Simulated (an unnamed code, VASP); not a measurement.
**Two plane-wave programs on Ta4N3**

```xyz
7
Lattice="-2.1786 2.1786 4.2727 2.1786 -2.1786 4.2727 2.1786 2.1786 -4.2727" Properties=species:S:1:pos:R:3 pbc="T T T"
Ta    2.1786    0.0000    0.0000
Ta    0.0000    0.0000    2.2282
Ta    0.0000    2.1786    0.0000
Ta    0.0000    0.0000    6.3171
N     0.0000    2.1786    2.1363
N     0.0000    0.0000    0.0000
N     2.1786    0.0000    2.1363
```

Alike in both runs: functional PBEsol; k mesh 12 × 12 × 12; occupations gaussian, width 0.1 eV; no spin polarisation.

The unnamed code relaxed the structure, and its values are those at the end. VASP's run is a single point on that final structure, the one shown.

|  | VASP | unnamed code |
| --- | --- | --- |
| version | VASP 6.6.1 | unnamed code |
| potentials or method | VASP PAW PBE potentials, release 64 (Ta_pv, N) | scalar-relativistic, plane waves, PAW |
| plane-wave cutoff (eV) | 520 | 420 |
| valence electrons in the cell | 59 | 67 |

The unnamed code gave:

| Quantity | Value |
| --- | --- |
| gap on the k mesh at the Fermi level (eV) | none |
| pressure (GPa) | 0.0 |
| rms of the force components (eV/Å) | 0.000 |

Question: Estimate VASP's values.

Answer: gap on the k mesh at the Fermi level (eV): none; pressure (GPa): 0.7; rms of the force components (eV/Å): 0.010.

VASP's potentials were made for PBE, not for PBEsol. A gap of «none» marks a metal or a gap that the smearing closes. VASP's potentials hold 59 valence electrons a cell and the unnamed code's 67, so a difference there can come from the potentials and not from the codes.

Neither program's run includes spin-orbit coupling.

Time and hardware:

- unnamed code: 82 s of wall time on 2 threads of an Arm Neoverse V2, started by `dft run input.yaml --threads 2 --pin off --max-ram 5120MiB --backend cpu --events-out ev --progress --plain --runs-dir out`.

Each run was timed once on a host shared with other jobs, which can slow it. The unnamed code's time covers its whole relaxation, of 4 steps. The unnamed code was a development build. These times show the scale of the cost.
